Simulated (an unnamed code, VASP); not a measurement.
KC in VASP and in the unnamed code

```
CELL_PARAMETERS angstrom
3.03270 -4.17829 1.28712
3.03196 4.18714 -1.29412
0.01023 -2.54370 9.21487
ATOMIC_POSITIONS crystal
K 0.74860 0.25153 0.12487
K 0.74864 0.25157 0.62487
K 0.25138 0.74846 0.87513
K 0.25138 0.74844 0.37513
C 0.89592 0.89533 0.24985
C 0.89592 0.89537 0.74985
C 0.10407 0.10463 0.25015
C 0.10409 0.10467 0.75015
```

Change from the starting cell: cell x2, atoms moved at random (sigma 0.15 Å) and cell strained at random (1.5 %), then relaxed without symmetry.

Alike in both runs: functional PBE; k mesh 4 × 4 × 2; occupations gaussian, width 0.1 eV; no spin polarisation.

The unnamed code relaxed the structure, and its values are those at the end. VASP's run is a single point on that final structure, the one shown.

```csv
,VASP,unnamed code
version,VASP 6.6.1,unnamed code
potentials or method,"VASP PAW PBE potentials, release 64 (K_sv, C)","scalar-relativistic, plane waves, PAW"
plane-wave cutoff (eV),520,420
valence electrons in the cell,52,52
```

```tsv
	VASP	unnamed code	unnamed code less VASP
gap on the k mesh at the Fermi level (eV)	3.29	3.29	+0.004
least direct gap on the mesh (eV)	3.29	3.30	+0.004
pressure (GPa)	0.1	0.0	-0.10
rms of the force components (eV/Å)	0.043	0.002	-0.0416
```

Cost of the runs:

|  | VASP | unnamed code |
| --- | --- | --- |
| wall time | not given | 121 s |
| run on | 1 core | 1 thread |
| processor | virtual AMD Turin | Intel Xeon at 2.3 GHz |
| launch command | `mpirun -np 1 vasp_std > vasp.out` | `dft run input.yaml --threads 1 --pin off --max-ram 2560MiB --backend cpu --events-out ev --progress --plain --runs-dir out` |

Each run was timed once on a host shared with other jobs, which can slow it. The unnamed code's time covers its whole relaxation, of 21 steps. The unnamed code was a development build.
